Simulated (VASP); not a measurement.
Here is a VASP 6.6.1 calculation.

Contents of INCAR:

```
PREC = Accurate
ENCUT = 600
EDIFF = 1E-6
ISMEAR = 0
SIGMA = 0.1
LREAL = F
LASPH = T
NELM = 200
ALGO = Normal
ISIF = 2
LWAVE = F
LCHARG = F
LMAXMIX = 4
LDAU = T
LDAUTYPE = 2
LDAUL = -1 2
LDAUU = 0 2.1
LDAUJ = 0 0
LDAUPRINT = 1
GGA = PE
NBANDS = 18
GGA_COMPAT = F
```

The input KPOINTS:

```
Automatic mesh
0
Gamma
  3 3 3
```

POSCAR

```
CrNi
1.0
    1.2444927944      0.7185082499      4.1478027932
   -1.2444927944      0.7185082499      4.1478027932
    0.0000000000     -1.4370164998      4.1478027932
Cr Ni
1 1
Direct
    0.0000000000      0.0000000000      0.0000000000
    0.5000000000      0.5000000000      0.5000000000
```

Potentials or basis: VASP PAW PBE potentials, release 64 (Cr_pv, Ni).

Command:

```bash
$ cat potpaw_PBE.64/Cr_pv/POTCAR potpaw_PBE.64/Ni/POTCAR > POTCAR
$ mpirun -np 1 vasp_std > vasp.out
```

Problem. What does it give for the band gap on the k mesh?

Solution. Zero (bands 11 and 12 overlap by 0.24 eV).

Problem. Estimate the pressure.

Solution. 0.0 GPa.

Stress tensor (GPa, compression positive):
```
  5.55   0.00   0.00
  0.00   5.55   0.00
  0.00   0.00 -11.10
```

Caveat: the k points lie up to 0.99 Å⁻¹ apart, too coarse for converged energies, forces and pressures; an empty level that is flat over the whole mesh can mark a ghost state of the potentials, or a narrow d or f band; the run has no spin polarisation; U without spin polarisation on a metal has little footing; the U is typed as a test and isn't derived for this compound. Spin polarisation is off, so any magnetic state and its effect on volume and gap are missing.

Cost: the PBE+U single point behind this (2 atoms in its input) took 32 s of wall time on one MPI rank of Intel Xeon 8481C. The machine was shared, so the time is rough.
